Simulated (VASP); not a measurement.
# VO2 (P4_2/mnm) in VASP: notebook

The runs below take VO2 through single point, with PBEsol+D3(BJ), BLYP+D3(BJ), BLYP.

All numbers are computed with VASP 6.6.1; they aren't measurements. Logs are shortened: lines on timing, memory, paths and dates and some standing lists are left out, and cuts for length are marked.

### 1 The cell of the first run

It takes space group P4_2/mnm (No. 136, tetragonal). Conventional cell: a = 4.415 Å, b = 4.415 Å, c = 2.982 Å, α = 90.00°, β = 90.00°, γ = 90.00°. V (site symmetry mmm) has 6 O at 1.87 to 1.95 Å within 2.5 Å. O (site symmetry m2m) has 3 V at 1.87 to 1.95 Å and 9 O at 2.50 to 2.70 Å within 2.7 Å.

### 2 Single point, PBEsol+D3(BJ), collinear spin, ferromagnetic start

File INCAR:

```
  ALGO = Normal
  EDIFF = 1E-6
  ENCUT = 600
  GGA = PS
  GGA_COMPAT = False
  ISIF = 2
  ISMEAR = -1
  ISPIN = 2
  IVDW = 12
  LASPH = True
  LCHARG = False
  LMAXMIX = 4
  LORBIT = 11
  LREAL = False
  LWAVE = False
  MAGMOM = 2 2 0 0 0 0
  NBANDS = 38
  NELM = 200
  PREC = Accurate
  SIGMA = 0.05
```

File KPOINTS:

```
k-points
0
Gamma
  6 6 9
```

File POSCAR:

```
VO2
1.0
    4.4151925128      0.0000000000      0.0000000000
    0.0000000000      4.4151925128      0.0000000000
    0.0000000000      0.0000000000      2.9823009287
V O
2 4
Direct
    0.5000000000      0.5000000000      0.5000000000
    0.0000000000      0.0000000000      0.0000000000
    0.2003580000      0.7996420000      0.5000000000
    0.7996420000      0.2003580000      0.5000000000
    0.7003580000      0.7003580000      0.0000000000
    0.2996420000      0.2996420000      0.0000000000
```

Potentials or basis: VASP PAW PBE potentials, release 64 (V_sv, O).

The run is started by

```bash
$ cat potpaw_PBE.64/V_sv/POTCAR potpaw_PBE.64/O/POTCAR > POTCAR
$ mpirun -np 1 vasp_std > vasp.out
```

OUTCAR:

```text
EDIFF = 1E-6
   ENCUT = 600
   GGA = PS
   ISIF = 2
   ISMEAR = -1
   ISPIN = 2
   IVDW = 12
   LASPH = True
   LORBIT = 11
   LREAL = False
   NELM = 200
   PREC = Accurate
 IVDW          = 12

 ion  position               nearest neighbor table
   1  0.500  0.500  0.500-   3 1.87   4 1.87   5 1.95   6 1.95   5 1.95   6 1.95
   2  0.000  0.000  0.000-   5 1.87   6 1.87   3 1.95   4 1.95   3 1.95   4 1.95
   3  0.200  0.800  0.500-   1 1.87   2 1.95   2 1.95
   4  0.800  0.200  0.500-   1 1.87   2 1.95   2 1.95
   5  0.700  0.700  0.000-   2 1.87   1 1.95   1 1.95
   6  0.300  0.300  0.000-   2 1.87   1 1.95   1 1.95

  LATTYP: Found a simple tetragonal cell.
 ALAT       =     4.4151925128
 C/A-ratio  =     0.6754633960

  Lattice vectors:

 A1 = (   4.4151925128,   0.0000000000,   0.0000000000)
 A2 = (   0.0000000000,   4.4151925128,   0.0000000000)
 A3 = (   0.0000000000,   0.0000000000,   2.9823009287)

Analysis of symmetry for initial positions (statically):
=====================================================================
 Subroutine PRICEL returns:
 Original cell was already a primitive cell.

 Routine SETGRP: Setting up the symmetry group for a
 simple tetragonal supercell.

 Subroutine GETGRP returns: Found 16 space group operations
 (whereof  8 operations were pure point group operations)
 out of a pool of 16 trial point group operations.

The static configuration has the point symmetry D_2h.
 The point group associated with its full space group is D_4h.

Analysis of symmetry for dynamics (positions and initial velocities):
=====================================================================
 Subroutine PRICEL returns:
 Original cell was already a primitive cell.

 Routine SETGRP: Setting up the symmetry group for a
 simple tetragonal supercell.

 Subroutine GETGRP returns: Found 16 space group operations
 (whereof  8 operations were pure point group operations)
 out of a pool of 16 trial point group operations.

The dynamic configuration has the point symmetry D_2h.
 The point group associated with its full space group is D_4h.

Analysis of structural, dynamic, and magnetic symmetry:
=====================================================================
 Subroutine PRICEL returns:
 Original cell was already a primitive cell.

 Routine SETGRP: Setting up the symmetry group for a
 simple tetragonal supercell.

 Subroutine GETGRP returns: Found 16 space group operations
 (whereof  8 operations were pure point group operations)
 out of a pool of 16 trial point group operations.

The overall configuration has the point symmetry D_2h.
 The point group associated with its full space group is D_4h.

 Subroutine INISYM returns: Found 16 space group operations
 (whereof  8 operations are pure point group operations),
 and found     1 'primitive' translations

----------------------------------------------------------------------------------------

                                     Primitive cell

  volume of cell :      58.1368

  direct lattice vectors                    reciprocal lattice vectors
     4.415192513  0.000000000  0.000000000     0.226490690  0.000000000  0.000000000
     0.000000000  4.415192513  0.000000000     0.000000000  0.226490690  0.000000000
     0.000000000  0.000000000  2.982300929     0.000000000  0.000000000  0.335311568

  length of vectors
     4.415192513  4.415192513  2.982300929     0.226490690  0.226490690  0.335311568

  position of ions in fractional coordinates (direct lattice)
     0.500000000  0.500000000  0.500000000
     0.000000000  0.000000000  0.000000000
     0.200358000  0.799642000  0.500000000
     0.799642000  0.200358000  0.500000000
     0.700358000  0.700358000  0.000000000
     0.299642000  0.299642000  0.000000000

  ion indices of the primitive-cell ions
   primitive index   ion index
                 1           1
                 2           2
                 3           3
                 4           4
                 5           5
                 6           6

----------------------------------------------------------------------------------------

 KPOINTS: k-points

Automatic generation of k-mesh.
 Grid dimensions read from file:
 generate k-points for:    6    6    9

 Generating k-lattice:

  Cartesian coordinates                     Fractional coordinates (reciprocal lattice)
     0.037748448  0.000000000  0.000000000     0.166666667  0.000000000  0.000000000
     0.000000000  0.037748448  0.000000000     0.000000000  0.166666667  0.000000000
     0.000000000  0.000000000  0.037256841     0.000000000  0.000000000  0.111111111

  Length of vectors
     0.037748448  0.037748448  0.037256841

  Shift w.r.t. Gamma in fractional coordinates (k-lattice)
     0.000000000  0.000000000  0.000000000

 Subroutine IBZKPT returns following result:
 ===========================================

 Found     50 irreducible k-points:

 Following reciprocal coordinates:
            Coordinates               Weight
  0.000000  0.000000  0.000000      1.000000
  0.166667  0.000000  0.000000      4.000000
  0.333333  0.000000  0.000000      4.000000
  0.500000  0.000000  0.000000      2.000000
  0.166667  0.166667  0.000000      4.000000
  0.333333  0.166667  0.000000      8.000000
[... 16 lines left out ...]
  0.333333  0.000000  0.222222      8.000000
  0.500000  0.000000  0.222222      4.000000
 [... further k-points ...]
   k-points           NKPTS =     50   k-points in BZ     NKDIM =     50   number of bands    NBANDS=     38
   number of dos      NEDOS =    301   number of ions     NIONS =      6
   total plane-waves  NPLWV =  31104
   dimension x,y,z NGX =    36 NGY =   36 NGZ =   24
   dimension x,y,z NGXF=    72 NGYF=   72 NGZF=   48
   ions per type =               2   4
   NGX,Y,Z   is equivalent  to a cutoff of  13.56, 13.56, 13.38 a.u.
   NGXF,Y,Z  is equivalent  to a cutoff of  27.11, 27.11, 26.76 a.u.
 SYSTEM =  unknown system
   PREC   = accura    normal or accurate (medium, high low for compatibility)
   ISTART =      0    job   : 0-new  1-cont  2-samecut
   ICHARG =      2    charge: 1-file 2-atom 10-const
   ISPIN  =      2    spin polarized calculation?
   LNONCOLLINEAR =      F non collinear calculations
   LSORBIT =      F    spin-orbit coupling
   LASPH  =      T    aspherical Exc in radial PAW
   ENCUT  =  600.0 eV  44.10 Ry    6.64 a.u.   8.82  8.82  5.96*2*pi/ulx,y,z
   NELM   =    200;   NELMIN=  2; NELMDL= -5     # of ELM steps
   EDIFF  = 0.1E-05   stopping-criterion for ELM
   LREAL  =      F    real-space projection
   EDIFFG = 0.1E-04   stopping-criterion for IOM
   NSW    =      0    number of steps for IOM
   IBRION =     -1    ionic relax: 0-MD 1-quasi-New 2-CG
   NFREE  =      0    steps in history (QN), initial steepest desc. (CG)
   ISIF   =      2    stress and relaxation
   ISYM   =      2    0-nonsym 1-usesym 2-fastsym
   POTIM  = 0.5000    time-step for ionic-motion
   TEBEG  =    0.0;   TEEND  =   0.0 temperature during run
   PSTRESS=    0.0 pullay stress
   NELECT =      50.0000    total number of electrons
   NUPDOWN=      -1.0000    fix difference up-down
   EMIN   =  10.00;   EMAX   =-10.00  energy-range for DOS
   EFERMI =   0.00;   METHOD = LEGACY
   ISMEAR =    -1;   SIGMA  =   0.05  broadening in eV -4-tet -1-fermi 0-gaus
   EFERMI_NEDOS =   21; number of points for ismear=-14 and -15
   IALGO  =     38    algorithm
   IMIX   =      4    mixing-type and parameters
     AMIX     =   0.40;   BMIX     =  1.00
     AMIX_MAG =   1.60;   BMIX_MAG =  1.00
  volume/ion in A,a.u.               =       9.69        65.39
  Fermi-wavevector in a.u.,A,eV,Ry     =   1.556854  2.942028 32.977729  2.423795
  Thomas-Fermi vector in A             =   2.660589
   LORBIT       =     11    0 simple, 1 ext, 2 COOP (PROOUT), +10 PAW based schemes
   GGA     = PS    functional components
   LHFCALC =     F    Hartree Fock is set to
   AEXX    =    0.0000 exact exchange contribution
   IVDW    =    12    specifies the selected vdW correction
   LEPSILON=     F    determine dielectric tensor
   LRPA    =     F    only Hartree local field effects (RPA)
 spin polarized calculation
  energy-cutoff  :      600.00
  volume of cell :       58.14
 maximum number of plane-waves:      1964
 NGX is ok and might be reduce to    36

 number of electron      50.0000021 magnetization       1.9998516

 Free energy of the ion-electron system (eV)
  ---------------------------------------------------
  ext. energy  EPLUGINS =         0.00000000
  ---------------------------------------------------
  free energy    TOTEN  =       -54.41157751 eV

  energy without entropy =      -54.37497294  energy(sigma->0) =      -54.39327522

 E-fermi :   6.3950     XC(G=0): -12.1733

 val. band max:        6.3929781641   @ k =   0.0000   0.0000   0.4444
 cond. band min:       6.4108684253   @ k =   0.5000   0.5000   0.3333
 fundamental gap:      0.0178902613
 Fermi energy:         6.3949905853

 spin component 1

 k-point     1 :       0.0000    0.0000    0.0000
  band No.  band energies     occupation
      1     -59.3901      1.00000
      2     -59.3778      1.00000
      3     -33.3670      1.00000
      4     -33.3670      1.00000
      5     -33.2939      1.00000
      6     -33.2656      1.00000
[... 29 lines left out ...]
     36      16.2978      0.00000
     37      16.2978      0.00000

 k-point     2 :       0.1667    0.0000    0.0000
  band No.  band energies     occupation
      1     -59.3893      1.00000
      2     -59.3786      1.00000
      3     -33.3612      1.00000
      4     -33.3606      1.00000
      5     -33.2920      1.00000
      6     -33.2675      1.00000
[... 29 lines left out ...]
     36      16.3540      0.00000
     37      16.5524      0.00000
[... 838 lines left out ...]
     36      17.3475      0.00000
     37      18.7038      0.00000

 k-point    24 :       0.5000    0.0000    0.2222
  band No.  band energies     occupation
      1     -59.3758      1.00000
      2     -59.3758      1.00000
      3     -33.3898      1.00000
      4     -33.3898      1.00000
      5     -33.3137      1.00000
      6     -33.3137      1.00000
[... 29 lines left out ...]
     36      16.4790      0.00000
     37      19.5215      0.00000

 [... further k-points ...]

 spin component 2

 k-point     1 :       0.0000    0.0000    0.0000
  band No.  band energies     occupation
      1     -58.3004      1.00000
      2     -58.2873      1.00000
      3     -32.3353      1.00000
      4     -32.3353      1.00000
      5     -32.2138      1.00000
      6     -32.1831      1.00000
[... 29 lines left out ...]
     36      16.6060      0.00000
     37      16.6060      0.00000

 k-point     2 :       0.1667    0.0000    0.0000
  band No.  band energies     occupation
      1     -58.2995      1.00000
      2     -58.2882      1.00000
      3     -32.3312      1.00000
      4     -32.3308      1.00000
      5     -32.2117      1.00000
      6     -32.1852      1.00000
[... 29 lines left out ...]
     36      16.6385      0.00000
     37      16.8655      0.00000
[... 838 lines left out ...]
     36      17.5068      0.00000
     37      19.0123      0.00000

 k-point    24 :       0.5000    0.0000    0.2222
  band No.  band energies     occupation
      1     -58.2854      1.00000
      2     -58.2854      1.00000
      3     -32.3366      1.00000
      4     -32.3366      1.00000
      5     -32.2763      1.00000
      6     -32.2763      1.00000
[... 29 lines left out ...]
     36      16.6050      0.00000
     37      19.8383      0.00000

 [... further k-points ...]

 [bands above 37 left out]

------------------------ aborting loop because EDIFF is reached ----------------------------------------

 Edisp (eV)   -1.22312

 E8    (eV) :    -0.7523

  FORCE on cell =-STRESS in cart. coord.  units (eV):
  Direction    XX          YY          ZZ          XY          YZ          ZX
  --------------------------------------------------------------------------------------
  -------------------------------------------------------------------------------------
  Total       0.46095     0.46095    -7.22638     0.00000     0.00000     0.00000
  in kB      12.70315    12.70315  -199.15027     0.00000     0.00000     0.00000
  external pressure =      -57.91 kB  Pullay stress =        0.00 kB

 VOLUME and BASIS-vectors are now :
 -----------------------------------------------------------------------------
  energy-cutoff  :      600.00
  volume of cell :       58.14
      direct lattice vectors                 reciprocal lattice vectors
     4.415192513  0.000000000  0.000000000     0.226490690  0.000000000  0.000000000
     0.000000000  4.415192513  0.000000000     0.000000000  0.226490690  0.000000000
     0.000000000  0.000000000  2.982300929     0.000000000  0.000000000  0.335311568

 POSITION                                       TOTAL-FORCE (eV/Angst)
 -----------------------------------------------------------------------------------
      2.20760      2.20760      1.49115         0.000000      0.000000      0.000000
      0.00000      0.00000      0.00000         0.000000      0.000000      0.000000
      0.88462      3.53057      1.49115        -0.185065      0.185065      0.000000
      3.53057      0.88462      1.49115         0.185065     -0.185065      0.000000
      3.09222      3.09222      0.00000        -0.185065     -0.185065      0.000000
      1.32298      1.32298      0.00000         0.185065      0.185065      0.000000
 -----------------------------------------------------------------------------------
    total drift:                                0.000000      0.000000      0.000000

  FREE ENERGIE OF THE ION-ELECTRON SYSTEM (eV)
  ---------------------------------------------------
  free  energy   TOTEN  =       -55.6346968240 eV

  energy  without entropy=      -55.5980922552  energy(sigma->0) =      -55.61639454

 total charge

# of ion       s       p       d       tot
------------------------------------------
    1        2.291   6.348   2.922  11.561
    2        2.291   6.348   2.922  11.561
    3        1.565   3.469   0.000   5.033
    4        1.565   3.469   0.000   5.033
    5        1.565   3.469   0.000   5.033
    6        1.565   3.469   0.000   5.033
--------------------------------------------------
tot         10.841  26.570   5.844  43.256

 magnetization (x)

# of ion       s       p       d       tot
------------------------------------------
    1        0.015   0.012   1.021   1.049
    2        0.015   0.012   1.021   1.049
    3       -0.002  -0.052   0.000  -0.054
    4       -0.002  -0.052   0.000  -0.054
    5       -0.002  -0.052   0.000  -0.054
    6       -0.002  -0.052   0.000  -0.054
--------------------------------------------------
tot          0.023  -0.182   2.043   1.883
```

Wall time 3.5 min (1 thread of Oxide Virtual Turin-like, shared host); peak memory 0.29 GiB.

Results:

| Property | Result |
| --- | --- |
| Free energy | -55.6347 eV |
| Pressure | -5.8 GPa |
| Largest force | 0.262 eV/Å |
| Band gap on the k mesh | zero (filled and empty bands overlap) |
| Net moment | 2.00 μB per cell |
| Site moments | V +1.05; O -0.05 μB |
| Valence electrons inside the program's atomic spheres | V 11.56; O 5.03 |
| Dispersion energy per atom | -0.204 eV |

Forces on the atoms (eV/Å):
```
V    0.000  0.000  0.000
V    0.000  0.000  0.000
O   -0.185  0.185  0.000
O    0.185 -0.185  0.000
O   -0.185 -0.185  0.000
O    0.185  0.185  0.000
```

Levels at points of the mesh, in eV from the Fermi level:
Spin up:
| k point | band 23 | band 24 | band 25 | band 26 | band 27 | band 28 | band 29 | band 30 |
| --- | --- | --- | --- | --- | --- | --- | --- | --- |
| (0.00, 0.00, 0.00) | -1.77 | -1.25 | -0.87 | -0.54 | -0.42 | -0.40 | -0.40 | 2.05 |
| (0.50, 0.00, 0.00) | -2.09 | -2.09 | -0.14 | -0.14 | 0.42 | 0.42 | 0.96 | 0.96 |
| (0.50, 0.50, 0.00) | -2.62 | -2.62 | -0.79 | -0.79 | -0.36 | -0.36 | 1.40 | 1.40 |
Spin down:
```tsv
k point	band 22	band 23	band 24	band 25	band 26	band 27
(0.00, 0.00, 0.00)	-1.86	-1.86	-1.39	0.38	0.55	0.66
(0.50, 0.00, 0.00)	-3.53	-2.19	-2.19	1.02	1.02	1.47
(0.50, 0.50, 0.00)	-3.09	-2.65	-2.65	0.39	0.39	0.78
```

Caveat: the stress differs along the axes, from -20 to 1 GPa; the PAW data sets were made with another functional, which shifts forces and pressure a little; semilocal functionals often make such compounds metallic where correlation or magnetic order opens a gap, which also shifts bond lengths. With open d or f shells a metallic result of PBEsol can be an artefact of self-interaction; +U or a hybrid may open a gap.

[end of part 1 of 2]

The gap in the log of VASP goes by the Fermi energy; the results here count the filled bands.